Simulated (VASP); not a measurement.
Write the native input for VASP 6.6.1 that does the following.

```yaml
Task: single point
Functional: PBE
Potentials_or_basis: VASP PAW PBE potentials, release 64 (Ce)
Cutoff: 500 eV
k_mesh: 8 × 8 × 8
Occupations: gaussian, width 0.05 eV
Spin: collinear spin, ferromagnetic start
Starting_moments: "[0.23] μB"
Dipole_correction: no
Further_INCAR_settings: ALGO = Normal; EDIFF = 1e-06; NBANDS = 16
```

The structure of Ce lies in POSCAR:

```
Ce
1.0
   -1.8919155026      1.8919155026      1.8919155026
    1.8919155026     -1.8919155026      1.8919155026
    1.8919155026      1.8919155026     -1.8919155026
Ce
1
Direct
    0.0000000000      0.0000000000      0.0000000000
```

This isn't the form of Ce at room conditions, which is fcc.

These files were run (other wordings do the same):

INCAR

```
PREC = Accurate ; ENCUT = 500
EDIFF = 1E-6 ; ISMEAR = 0
SIGMA = 0.05 ; LREAL = F
LASPH = T ; NELM = 200
ALGO = Normal ; ISIF = 2
LWAVE = F ; LCHARG = F
ISPIN = 2 ; MAGMOM = 0.23
LORBIT = 11 ; LMAXMIX = 6
GGA = PE ; NBANDS = 16
GGA_COMPAT = F
```

KPOINTS

```
regular mesh
0
Gamma
  8 8 8
```

Potentials or basis: VASP PAW PBE potentials, release 64 (Ce).

Launch:

```bash
$ cat potpaw_PBE.64/Ce/POTCAR > POTCAR
$ mpirun -np 1 vasp_std > vasp.out
```

Results of the run:

```json
{"Pressure": "-0.3 GPa", "Net moment": "0.04 μB per cell", "Site moments": "Ce +0.04 μB", "Valence electrons inside the program's atomic spheres": "Ce 9.90"}
```

Caveat: the magnetic or orbital state may not be the lowest.

Run time: 20 s on 1 thread of Intel Xeon 8481C (shared host), peak memory 0.16 GiB.
